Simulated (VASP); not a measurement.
**ZrS2: single point with PBEsol**

The system is ZrS2.

```
CELL_PARAMETERS angstrom
3.60918 0.01882 0.00361
-1.78830 3.13505 -0.00361
0.00591 -0.00341 5.86425
ATOMIC_POSITIONS crystal
Zr 0.00000 0.00000 0.00000
S 0.66661 0.33339 0.75141
S 0.33339 0.66661 0.24859
```

- Program: VASP 6.6.1
- Task: single point
- Functional: PBEsol
- Potentials or basis: VASP PAW PBE potentials, release 64 (Zr_sv, S)
- Cutoff: 500 eV
- k mesh: 4 × 4 × 2, shifted
- Occupations: gaussian, width 0.01 eV
- Spin: no spin polarisation

The pressure is 0.1 GPa. The largest force is 0.017 eV/Å and the band gap on the k mesh is 1.47 eV (least direct gap 1.74 eV).

Forces in eV/Å, atoms in the order of the input:
```
Zr   0.000  0.000  0.000
S    0.000  0.000 -0.017
S    0.000  0.000  0.017
```

Levels at points of the mesh, in eV from the valence-band top:
```csv
k point,band 10,band 11,band 12,band 13,band 14,band 15
"(0.12, 0.12, 0.25)",-1.42,-0.71,-0.01,2.40,2.60,3.71
```

Run time: 40 s on 1 thread of Intel Xeon 8259CL, with other jobs on the host, peak memory 0.18 GiB.

Caveat: the PAW data sets were made with another functional, which shifts forces and pressure a little; a shifted mesh leaves out Γ, where band edges can lie; this functional lacks dispersion, which binds the layers, so the pressure and a relaxed spacing across them are unreliable. A k mesh can miss the band edges.
